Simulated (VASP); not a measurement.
# InP (F-43m) in VASP: vibrations by perturbation theory with PBE

Aim: the vibrations by perturbation theory of InP with PBE.

Program: VASP 6.6.1. These are calculated values, not measurements. Logs are shortened: lines on timing, memory, paths and dates and some standing lists are left out, and cuts for length are marked.

### 1 The cell of the first run

Symmetry: F-43m, No. 216, cubic system. Conventional cell: a = 6.023 Å, b = 6.023 Å, c = 6.023 Å, α = 90.00°, β = 90.00°, γ = 90.00°. Within 3.4 Å of In (site symmetry -43m) lie 4 P at 2.61 Å. P (site symmetry -43m) has 4 In at 2.61 Å within 3.4 Å.

### 2 Vibrations by perturbation theory, PBE

Input file INCAR:

```
PREC = Accurate
ENCUT = 500
EDIFF = 1E-8
ISMEAR = 0
SIGMA = 0.02
LREAL = False
LASPH = True
NELM = 120
ALGO = Normal
ISIF = 2
LWAVE = False
LCHARG = False
GGA = PE
IBRION = 8
NSW = 1
GGA_COMPAT = False
```

Input file KPOINTS:

```
Automatic mesh
0
Gamma
  10 10 10
```

Input file POSCAR:

```
InP
1.0
    0.0000000000      3.0112676421      3.0112676421
    3.0112676421      0.0000000000      3.0112676421
    3.0112676421      3.0112676421      0.0000000000
In P
1 1
Direct
    0.0000000000      0.0000000000      0.0000000000
    0.2500000000      0.2500000000      0.2500000000
```

Potentials or basis: VASP PAW PBE potentials, release 64 (In_d, P).

On the command line:

```
$ cat potpaw_PBE.64/In_d/POTCAR potpaw_PBE.64/P/POTCAR > POTCAR
$ mpirun -np 1 vasp_std > vasp.out
```

OUTCAR:

```text
PREC = Accurate
   ENCUT = 500
   EDIFF = 1E-8
   ISMEAR = 0
   LREAL = False
   LASPH = True
   NELM = 120
   ISIF = 2
   GGA = PE
   IBRION = 8
   NSW = 1

 ion  position               nearest neighbor table
   1  0.000  0.000  0.000-   2 2.61   2 2.61   2 2.61   2 2.61
   2  0.250  0.250  0.250-   1 2.61   1 2.61   1 2.61   1 2.61

  LATTYP: Found a face centered cubic cell.
 ALAT       =     6.0225352842

  Lattice vectors:

 A1 = (   0.0000000000,   3.0112676421,   3.0112676421)
 A2 = (   3.0112676421,   0.0000000000,   3.0112676421)
 A3 = (   3.0112676421,   3.0112676421,   0.0000000000)

Analysis of symmetry for initial positions (statically):
=====================================================================
 Subroutine PRICEL returns:
 Original cell was already a primitive cell.

 Routine SETGRP: Setting up the symmetry group for a
 face centered cubic supercell.

 Subroutine GETGRP returns: Found 24 space group operations
 (whereof 24 operations were pure point group operations)
 out of a pool of 48 trial point group operations.

The static configuration has the point symmetry T_d .

Analysis of symmetry for dynamics (positions and initial velocities):
=====================================================================
 Subroutine PRICEL returns:
 Original cell was already a primitive cell.

 Routine SETGRP: Setting up the symmetry group for a
 face centered cubic supercell.

 Subroutine GETGRP returns: Found 24 space group operations
 (whereof 24 operations were pure point group operations)
 out of a pool of 48 trial point group operations.

The dynamic configuration has the point symmetry T_d .

 Subroutine INISYM returns: Found 24 space group operations
 (whereof 24 operations are pure point group operations),
 and found     1 'primitive' translations

----------------------------------------------------------------------------------------

                                     Primitive cell

  volume of cell :      54.6107

  direct lattice vectors                    reciprocal lattice vectors
     0.000000000  3.011267642  3.011267642    -0.166043029  0.166043029  0.166043029
     3.011267642  0.000000000  3.011267642     0.166043029 -0.166043029  0.166043029
     3.011267642  3.011267642  0.000000000     0.166043029  0.166043029 -0.166043029

  length of vectors
     4.258575539  4.258575539  4.258575539     0.287594962  0.287594962  0.287594962

  position of ions in fractional coordinates (direct lattice)
     0.000000000  0.000000000  0.000000000
     0.250000000  0.250000000  0.250000000

  ion indices of the primitive-cell ions
   primitive index   ion index
                 1           1
                 2           2

----------------------------------------------------------------------------------------

 KPOINTS: Automatic mesh

Automatic generation of k-mesh.
 Grid dimensions read from file:
 generate k-points for:   10   10   10

 Generating k-lattice:

  Cartesian coordinates                     Fractional coordinates (reciprocal lattice)
    -0.016604303  0.016604303  0.016604303     0.100000000  0.000000000  0.000000000
     0.016604303 -0.016604303  0.016604303     0.000000000  0.100000000  0.000000000
     0.016604303  0.016604303 -0.016604303     0.000000000  0.000000000  0.100000000

  Length of vectors
     0.028759496  0.028759496  0.028759496

  Shift w.r.t. Gamma in fractional coordinates (k-lattice)
[... 83 lines left out ...]
 non-spin polarized calculation
 Gauss-broadening in eV      SIGMA  =   0.02
  energy-cutoff  :      500.00
  volume of cell :       54.61
 maximum number of plane-waves:      1411
   NGX = 15   NGY = 15   NGZ = 15

--------------------------------------- Ionic step        1  -------------------------------------------

 number of electron      17.9999993 magnetization

 Free energy of the ion-electron system (eV)
  ---------------------------------------------------
  ext. energy  EPLUGINS =         0.00000000
  ---------------------------------------------------
  free energy    TOTEN  =        -8.39848898 eV

  energy without entropy =       -8.39848898  energy(sigma->0) =       -8.39848898

 E-fermi :   4.4206     XC(G=0):  -8.9261

 val. band max:        4.3368352663   @ k =   0.0000   0.0000   0.0000
 cond. band min:       4.6039464878   @ k =   0.0000   0.0000   0.0000
 fundamental gap:      0.2671112215
 Fermi energy:         4.4206262610

 k-point     1 :       0.0000    0.0000    0.0000
  band No.  band energies     occupation
      1      -9.7111      2.00000
      2      -9.7111      2.00000
      3      -9.7111      2.00000
      4      -9.5958      2.00000
      5      -9.5958      2.00000
      6      -6.6536      2.00000
      7       4.3368      2.00000
      8       4.3368      2.00000
      9       4.3368      2.00000
     10       4.6039      0.00000
     11       8.4195      0.00000
     12       8.4195      0.00000
     13       8.4195      0.00000
[... 354 lines left out ...]
  band No.  band energies     occupation
      1      -9.8215      2.00000
      2      -9.6536      2.00000
      3      -9.6512      2.00000
      4      -9.6204      2.00000
      5      -9.5759      2.00000
      6      -5.2033      2.00000
      7      -0.2025      2.00000
      8       2.3993      2.00000
      9       2.6363      2.00000
     10       6.6535      0.00000
     11       7.2780      0.00000
     12      10.9479      0.00000
     13      11.5715      0.00000

 [... further k-points ...]

------------------------ aborting loop because EDIFF is reached ----------------------------------------

  FORCE on cell =-STRESS in cart. coord.  units (eV):
  Direction    XX          YY          ZZ          XY          YZ          ZX
  --------------------------------------------------------------------------------------
  -------------------------------------------------------------------------------------
  Total       -0.6070248     -0.6070248     -0.6070248      0.0000000     -0.0000000      0.0000000
  in kB      -17.8089750    -17.8089750    -17.8089750      0.0000000     -0.0000000      0.0000000
  external PRESSURE =     -17.8089750 kB  Pullay stress =       0.0000000 kB

 VOLUME and BASIS-vectors are now :
 -----------------------------------------------------------------------------
  energy-cutoff  :      500.00
  volume of cell :       54.61
      direct lattice vectors                 reciprocal lattice vectors
     0.000000000  3.011267642  3.011267642    -0.166043029  0.166043029  0.166043029
     3.011267642  0.000000000  3.011267642     0.166043029 -0.166043029  0.166043029
     3.011267642  3.011267642  0.000000000     0.166043029  0.166043029 -0.166043029

 POSITION                                       TOTAL-FORCE (eV/Angst)
 -----------------------------------------------------------------------------------
      0.00000      0.00000      0.00000        -0.000000     -0.000000     -0.000000
      1.50563      1.50563      1.50563         0.000000      0.000000      0.000000
 -----------------------------------------------------------------------------------
    total drift:                               -0.000000     -0.000000     -0.000000

  FREE ENERGIE OF THE ION-ELECTRON SYSTEM (eV)
  ---------------------------------------------------
  free  energy   TOTEN  =        -8.3984889777 eV

  energy  without entropy=       -8.3984889777  energy(sigma->0) =       -8.39848898

[... ionic steps 2 to 3 ...]

--------------------------------------- Ionic step        4  -------------------------------------------

------------------------ aborting loop because EDIFF is reached ----------------------------------------

[... ionic steps 5 to 6 ...]

--------------------------------------- Ionic step        7  -------------------------------------------

 Free energy of the ion-electron system (eV)
  ---------------------------------------------------
  ---------------------------------------------------
  free energy    TOTEN  =        -0.04912330 eV

  energy without entropy =       -0.04912330

------------------------ aborting loop because EDIFF is reached ----------------------------------------

 INTERNAL STRAIN TENSOR  FOR ION    2  DIRECTION 1   (eV/Angst):
 -----------------------------------------------------------------------------
     0.00731  0.00000  0.00000
     0.00000 -0.00217 -5.42941
     0.00000 -5.42941 -0.00217

 INTERNAL STRAIN TENSOR FOR ION    2 for displacements in x,y,z  (eV/Angst):
          X           Y           Z          XY          YZ          ZX
  --------------------------------------------------------------------------------
  x     0.00000     0.00000     0.00000     0.00000    -5.42941     0.00000
  y     0.00000     0.00000     0.00000     0.00000     0.00000    -5.42941
  z     0.00000     0.00000     0.00000    -5.42941     0.00000     0.00000

 SECOND DERIVATIVES (NOT SYMMETRIZED)
 ------------------------------------
               1X          1Y          1Z          2X          2Y          2Z
  1X    -6.565763    0.000000    0.000000    6.565763    0.000000    0.000000
  1Y     0.000000   -6.565763    0.000000    0.000000    6.565763    0.000000
  1Z     0.000000    0.000000   -6.565763    0.000000    0.000000    6.565763
  2X     6.613668    0.000000    0.000000   -6.613668    0.000000    0.000000
  2Y     0.000000    6.613668    0.000000    0.000000   -6.613668    0.000000
  2Z     0.000000    0.000000    6.613668    0.000000    0.000000   -6.613668

 Eigenvectors and eigenvalues of the dynamical matrix
 ----------------------------------------------------

   1 f  =    8.133929 THz    51.106986 2PiTHz  271.318682 cm-1    33.639214 meV
             X         Y         Z           dx          dy          dz
      0.000000  0.000000  0.000000     0.000000    0.459606    0.000000
      1.505634  1.505634  1.505634     0.000000   -0.888123    0.000000
[... 21 lines left out ...]
   6 f/i=    0.012068 THz     0.075827 2PiTHz    0.402556 cm-1     0.049911 meV
             X         Y         Z           dx          dy          dz
      0.000000  0.000000  0.000000     0.000000    0.000000    0.888123
      1.505634  1.505634  1.505634     0.000000    0.000000    0.459606

--------------------------------------------------------------------------------------------------------

 ELASTIC MODULI CONTR FROM IONIC RELAXATION (kBar)
 Direction    XX          YY          ZZ          XY          YZ          ZX
 --------------------------------------------------------------------------------
 XX          -0.0000      0.0000     -0.0000      0.0000      0.0000      0.0000
 YY           0.0000     -0.0000     -0.0000      0.0000     -0.0000     -0.0000
 ZZ          -0.0000     -0.0000     -0.0000      0.0000      0.0000      0.0000
 XY          -0.0000      0.0000      0.0000   -128.5975      0.0000      0.0000
 YZ           0.0000     -0.0000      0.0000     -0.0000   -128.5975     -0.0000
 ZX           0.0000     -0.0000      0.0000      0.0000     -0.0000   -128.5975
 --------------------------------------------------------------------------------
```

Run time: 5.6 min. Hardware: 1 thread of Intel Xeon (Emerald Rapids), shared host; peak memory 0.41 GiB.

What came out:

```yaml
Highest_phonon_frequency_at_Γ_LO-TO_splitting_left_out: 271 cm⁻¹
```

Phonon frequencies in cm⁻¹ (negative: imaginary):
| q point | frequencies |
| --- | --- |
| (0.000, 0.000, 0.000) | 0 0 0 271 271 271 |

Caveat: the cell stands under pressure or tension, which shifts response properties; spin-orbit coupling is left out, which moves the levels of the heavy elements.
